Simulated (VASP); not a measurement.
# Mg3Zn2O3 (P6/mmm) in VASP: single point with PBE

Aim: the single point of Mg3Zn2O3 with PBE.

Program: VASP 6.6.1. These are calculated values, not measurements. Logs are shortened: lines on timing, memory, paths and dates and some standing lists are left out, and cuts for length are marked.

### 1 The cell of the first run

The structure is hexagonal, space group P6/mmm (No. 191). Conventional cell: a = 6.397 Å, b = 6.397 Å, c = 5.610 Å, α = 90.00°, β = 90.00°, γ = 120.00°. Within 2.5 Å of Mg (site symmetry -6m2) lie 3 O at 1.85 Å. Within 4.9 Å of Mg (site symmetry 6/mmm) lie 6 Zn at 3.69 Å and 12 O at 4.25 Å and 12 Mg at 4.64 Å. Within 3.7 Å of Zn (site symmetry -6m2) lie 5 Mg at 2.80 to 3.69 Å and 6 O at 3.36 Å and 3 Zn at 3.69 Å. O (site symmetry mmm) has 2 Mg at 1.85 Å within 2.5 Å.

The cell was generated, and may not be a known phase.

### 2 Single point, PBE

Contents of INCAR:

```
SYSTEM = Mg3Zn2O3
ALGO = Normal
EDIFF = 1E-6
ENCUT = 600
GGA = PE
GGA_COMPAT = .FALSE.
ISIF = 2
ISMEAR = 0
LASPH = .TRUE.
LCHARG = .FALSE.
LREAL = .FALSE.
LWAVE = .FALSE.
NBANDS = 34
NELM = 120
PREC = Accurate
SIGMA = 0.2
```

Contents of KPOINTS:

```
k-points
0
G
  4 4 3
  0 0 0
```

Contents of POSCAR:

```
Mg3Zn2O3
1.0
    6.3969557324     -0.0000000033      0.0000000000
   -3.1984778633      5.5399261728      0.0000000000
    0.0000000000      0.0000000000      5.6096089430
Mg Zn O
3 2 3
Direct
    0.3333333333      0.6666666667      0.0000000000
    0.6666666667      0.3333333333      0.0000000000
    0.0000000000      0.0000000000      0.5000000000
    0.3333333333      0.6666666667      0.5000000000
    0.6666666667      0.3333333333      0.5000000000
    0.5000000000      0.0000000000      0.0000000000
    0.0000000000      0.5000000000      0.0000000000
    0.5000000000      0.5000000000      0.0000000000
```

Potentials or basis: VASP PAW PBE potentials, release 64 (Mg, Zn, O).

Started as:

```
$ cat potpaw_PBE.64/Mg/POTCAR potpaw_PBE.64/Zn/POTCAR potpaw_PBE.64/O/POTCAR > POTCAR
$ mpirun -np 1 vasp_std > vasp.out
```

OUTCAR:

```text
SYSTEM = Mg3Zn2O3
   EDIFF = 1E-6
   ENCUT = 600
   GGA = PE
   ISIF = 2
   ISMEAR = 0
   LASPH = .TRUE.
   LREAL = .FALSE.
   NELM = 120
   PREC = Accurate

 ion  position               nearest neighbor table
   1  0.333  0.667  0.000-   6 1.85   7 1.85   8 1.85   4 2.80   4 2.80
   2  0.667  0.333  0.000-   6 1.85   7 1.85   8 1.85   5 2.80   5 2.80
   3  0.000  0.000  0.500-
   4  0.333  0.667  0.500-   1 2.80   1 2.80
   5  0.667  0.333  0.500-   2 2.80   2 2.80
   6  0.500  0.000  0.000-   1 1.85   2 1.85
   7  0.000  0.500  0.000-   1 1.85   2 1.85
   8  0.500  0.500  0.000-   1 1.85   2 1.85

  LATTYP: Found a hexagonal cell.
 ALAT       =     6.3969557324
 C/A-ratio  =     0.8769185184

  Lattice vectors:

 A1 = (   6.3969557324,  -0.0000000033,   0.0000000000)
 A2 = (  -3.1984778633,   5.5399261728,   0.0000000000)
 A3 = (   0.0000000000,   0.0000000000,   5.6096089430)

Analysis of symmetry for initial positions (statically):
=====================================================================
 Subroutine PRICEL returns:
 Original cell was already a primitive cell.

 Routine SETGRP: Setting up the symmetry group for a
 hexagonal supercell.

 Subroutine GETGRP returns: Found 24 space group operations
 (whereof 24 operations were pure point group operations)
 out of a pool of 24 trial point group operations.

The static configuration has the point symmetry D_6h.

Analysis of symmetry for dynamics (positions and initial velocities):
=====================================================================
 Subroutine PRICEL returns:
 Original cell was already a primitive cell.

 Routine SETGRP: Setting up the symmetry group for a
 hexagonal supercell.

 Subroutine GETGRP returns: Found 24 space group operations
 (whereof 24 operations were pure point group operations)
 out of a pool of 24 trial point group operations.

The dynamic configuration has the point symmetry D_6h.

 Subroutine INISYM returns: Found 24 space group operations
 (whereof 24 operations are pure point group operations),
 and found     1 'primitive' translations

[... 89 lines left out ...]
   EDIFF  = 0.1E-05   stopping-criterion for ELM
   LREAL  =      F    real-space projection
   EDIFFG = 0.1E-04   stopping-criterion for IOM
   NSW    =      0    number of steps for IOM
   IBRION =     -1    ionic relax: 0-MD 1-quasi-New 2-CG
   NFREE  =      0    steps in history (QN), initial steepest desc. (CG)
   ISIF   =      2    stress and relaxation
   ISYM   =      2    0-nonsym 1-usesym 2-fastsym
   POTIM  = 0.5000    time-step for ionic-motion
   TEBEG  =    0.0;   TEEND  =   0.0 temperature during run
   PSTRESS=    0.0 pullay stress
   NELECT =      48.0000    total number of electrons
   NUPDOWN=      -1.0000    fix difference up-down
   EMIN   =  10.00;   EMAX   =-10.00  energy-range for DOS
   EFERMI =   0.00;   METHOD = LEGACY
   ISMEAR =     0;   SIGMA  =   0.20  broadening in eV -4-tet -1-fermi 0-gaus
   EFERMI_NEDOS =   21; number of points for ismear=-14 and -15
   IALGO  =     38    algorithm
   IMIX   =      4    mixing-type and parameters
     AMIX     =   0.40;   BMIX     =  1.00
     AMIX_MAG =   1.60;   BMIX_MAG =  1.00
  volume/ion in A,a.u.               =      24.85       167.69
  Fermi-wavevector in a.u.,A,eV,Ry     =   1.019417  1.926419 14.139329  1.039211
  Thomas-Fermi vector in A             =   2.152930
   LORBIT       =      0    0 simple, 1 ext, 2 COOP (PROOUT), +10 PAW based schemes
   GGA     = PE    functional components
   LHFCALC =     F    Hartree Fock is set to
   AEXX    =    0.0000 exact exchange contribution
   IVDW    =     0    specifies the selected vdW correction
   LEPSILON=     F    determine dielectric tensor
   LRPA    =     F    only Hartree local field effects (RPA)
 non-spin polarized calculation
 Gauss-broadening in eV      SIGMA  =   0.20
  energy-cutoff  :      600.00
  volume of cell :      198.80
 maximum number of plane-waves:      6670
 NGX is ok and might be reduce to    54

 number of electron      48.0000003 magnetization

 Free energy of the ion-electron system (eV)
  ---------------------------------------------------
  ext. energy  EPLUGINS =         0.00000000
  ---------------------------------------------------
  free energy    TOTEN  =       -25.61637006 eV

  energy without entropy =      -25.44941179  energy(sigma->0) =      -25.53289092

 E-fermi :  -1.2314     XC(G=0):  -7.4344

 val. band max:       -1.2455624967   @ k =   0.5000   0.0000   0.3333
 cond. band min:      -1.1154988044   @ k =   0.5000   0.0000   0.0000
 fundamental gap:      0.1300636924
 Fermi energy:        -1.2313988802

 k-point     1 :       0.0000    0.0000    0.0000
  band No.  band energies     occupation
      1     -16.9158      2.00000
      2     -16.5501      2.00000
      3     -16.5501      2.00000
      4      -7.4099      2.00000
      5      -7.3931      2.00000
      6      -7.3355      2.00000
[... 285 lines left out ...]
     33       5.0864      0.00000
     34       6.3667      0.00000

------------------------ aborting loop because EDIFF is reached ----------------------------------------

  FORCE on cell =-STRESS in cart. coord.  units (eV):
  Direction    XX          YY          ZZ          XY          YZ          ZX
  --------------------------------------------------------------------------------------
  -------------------------------------------------------------------------------------
  Total       -0.1792093     -0.1792093     -0.1937805     -0.0000000     -0.0000000      0.0000000
  in kB       -1.4443124     -1.4443124     -1.5617469     -0.0000000     -0.0000000      0.0000000
  external PRESSURE =      -1.4834572 kB  Pullay stress =       0.0000000 kB

 VOLUME and BASIS-vectors are now :
 -----------------------------------------------------------------------------
  energy-cutoff  :      600.00
  volume of cell :      198.80
      direct lattice vectors                 reciprocal lattice vectors
     6.396955732 -0.000000003  0.000000000     0.156324358  0.090253910  0.000000000
    -3.198477863  5.539926173  0.000000000     0.000000000  0.180507821  0.000000000
     0.000000000  0.000000000  5.609608943     0.000000000  0.000000000  0.178265546

 POSITION                                       TOTAL-FORCE (eV/Angst)
 -----------------------------------------------------------------------------------
      0.00000      3.69328      0.00000        -0.000000     -0.000000     -0.000000
      3.19848      1.84664      0.00000        -0.000000     -0.000000     -0.000000
      0.00000      0.00000      2.80480        -0.000000     -0.000000     -0.000000
      0.00000      3.69328      2.80480        -0.000000      0.000000     -0.000000
      3.19848      1.84664      2.80480         0.000000      0.000000      0.000000
      3.19848     -0.00000      0.00000        -0.000000     -0.000000     -0.000000
     -1.59924      2.76996      0.00000        -0.000000     -0.000000     -0.000000
      1.59924      2.76996      0.00000        -0.000000     -0.000000     -0.000000
 -----------------------------------------------------------------------------------
    total drift:                                0.000000     -0.000000      0.000000

  FREE ENERGIE OF THE ION-ELECTRON SYSTEM (eV)
  ---------------------------------------------------
  free  energy   TOTEN  =       -25.6163700559 eV

  energy  without entropy=      -25.4494117860  energy(sigma->0) =      -25.53289092
```

Wall time 1.7 min (1 thread of Intel Xeon 8481C, shared host); peak memory 0.4 GiB.

Results:

```yaml
Free_energy: -25.6164 eV
Pressure: -0.1 GPa
Band_gap_on_the_k_mesh: zero (bands 24 and 25 overlap by 0.30 eV)
```

Caveat: the k points lie up to 0.37 Å⁻¹ apart; semilocal functionals underestimate gaps, and a narrow one can read as zero.

The gap in the log of VASP goes by the Fermi energy; the results here count the filled bands.